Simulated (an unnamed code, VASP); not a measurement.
## ScAgTe2 in VASP and in the unnamed code

POSCAR

```
ScAgTe2
1.0
    2.1060072335      1.2159038432      7.0056304309
   -2.1060072335      1.2159038432      7.0056304309
    0.0000000000     -2.4318076863      7.0056304309
Ag Sc Te
1 1 2
Direct
    1.0000000000      0.0000000000      0.0000000000
    0.5000000000      0.5000000000      0.5000000000
    0.2465396571      0.2465396571      0.2465396571
    0.7534603429      0.7534603429      0.7534603429
```

INCAR.step1

```
  ALGO = Normal
  EDIFF = 1E-4
  ENCUT = 520
  GGA = PE
  ISMEAR = 0
  LASPH = True
  LCHARG = False
  LREAL = False
  LWAVE = True
  NBANDS = 25
  NELM = 60
  PREC = Accurate
  SIGMA = 0.01
```

File INCAR.step2:

```
  ALGO = Normal
  EDIFF = 1E-6
  ENCUT = 520
  ISIF = 2
  ISMEAR = 0
  ISTART = 1
  LASPH = True
  LCHARG = True
  LELF = True
  LMIXTAU = True
  LREAL = False
  LVHAR = True
  LWAVE = False
  METAGGA = R2SCAN
  NBANDS = 25
  NELM = 60
  PREC = Accurate
  SIGMA = 0.01
```

File KPOINTS:

```
k-points
0
Gamma
  8 8 8
```

Input for the unnamed code:

```yaml
crystal:
  lattice:
    - [2.1060072335, 1.2159038432, 7.0056304309]
    - [-2.1060072335, 1.2159038432, 7.0056304309]
    - [0.0, -2.4318076863, 7.0056304309]
  atoms:
    - { symbol: Ag, position: [1.0, 0.0, 0.0] }
    - { symbol: Sc, position: [0.5, 0.5, 0.5] }
    - { symbol: Te, position: [0.2465396571, 0.2465396571, 0.2465396571] }
    - { symbol: Te, position: [0.7534603429, 0.7534603429, 0.7534603429] }
kpoints:
  mp_grid: { grid: [8, 8, 8] }
  band_path:
    path:
      - [0.0, 0.0, 0.0]
      - [0.5, 0.5, 0.5]
      - [0.8132510654, 0.1867489346, 0.5]
      - [0.5, -0.1867489346, 0.1867489346]
      - [0.5, 0.0, 0.0]
      - [0.3433744673, -0.3433744673, 0.0]
      - [0.6566255327, 0.0, 0.3433744673]
      - [0.5, 0.0, 0.5]
      - [0.0, 0.5, 0.5]
    npoints: 1
hamiltonian:
  xc: r2scan
scf:
  occupations: { method: fixed }
  n_extra_bands: 5
output:
  forces: true
  stress: true
  eigenvalues: true
  write_density: true
  write_potential: true
  elf: true
  volumetric_format: npy
```

Alike in both runs: task single point; functional r2SCAN; k mesh 8 × 8 × 8; no spin polarisation.

```csv
,VASP,unnamed code
version,VASP 6.6.1,unnamed code
potentials or method,"VASP PAW PBE potentials, release 64 (Ag, Sc_sv, Te)","plane waves, PAW"
plane-wave cutoff (eV),520,500
occupations,"gaussian, width 0.01 eV",fixed
valence electrons in the cell,34,62
```

The unnamed code gave:

| Item | Value |
| --- | --- |
| gap on the k mesh at the Fermi level (eV) | 0.62 |
| pressure (GPa) | 0.0 |
| rms of the force components (eV/Å) | 0.002 |

Question: What did VASP give for the same quantities?

Answer: gap on the k mesh at the Fermi level (eV): 0.62; pressure (GPa): 0.1; rms of the force components (eV/Å): 0.015.

VASP's potentials were made for PBE, not for r2SCAN. Atom by atom the forces differ by 0.013 eV/Å (rms over components). VASP's potentials hold 34 valence electrons a cell and the unnamed code's 62, so a difference there can come from the potentials and not from the codes.

Spin-orbit coupling is off throughout.

Run times:

|  | VASP | unnamed code |
| --- | --- | --- |
| wall time | not given | 29 s |
| run on | 1 core | 2 threads |
| processor | AMD EPYC 7R43 (Zen 3) | Arm Neoverse V1 |
| launch command | `mpirun -np 1 vasp_std > vasp.out` | `dft run input.yaml --threads 2 --pin off --max-ram 2211MiB --backend cpu --events-out ev --progress --plain --runs-dir out` |

Each time is that of a single run on a host shared with other jobs, which can slow it. A time includes anything else that the run computed. The unnamed code was a development build.
